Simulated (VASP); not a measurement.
W, 1 atom in the cell. The structure is trigonal, space group R-3m (No. 166). The conventional cell has a = 4.035 Å, b = 4.035 Å, c = 3.675 Å, α = 90.00°, β = 90.00°, γ = 120.00°. W (site symmetry -3m) has 12 W at 2.63 to 3.38 Å within 3.5 Å. 

| Quantity | Value |
| --- | --- |
| Program | VASP 6.6.1 |
| Task | single point |
| Functional | LDA |
| Potentials or basis | VASP PAW LDA potentials, release 64 (W_sv) |
| Cutoff | 520 eV |
| k mesh | 22 × 22 × 22 |
| Occupations | gaussian, width 0.15 eV |
| Spin | no spin polarisation |
| Dipole correction | no |
| Further INCAR settings | ALGO = Fast; EDIFF = 1e-06; NBANDS = 13 |

Potentials or basis: VASP PAW LDA potentials, release 64 (W_sv).

Launch:

```bash
$ cat potpaw_LDA.64/W_sv/POTCAR > POTCAR
$ mpirun -np 1 vasp_std > vasp.out
```

Hardware: 1 thread of Intel Xeon 6975P-C, with other jobs on the host.

Q: How long does it take, and how much memory?

A: Run time: 120 s on 1 thread of Intel Xeon 6975P-C, on a shared host, peak memory 0.3 GiB. Counts: scf iterations 13, k points 1024.
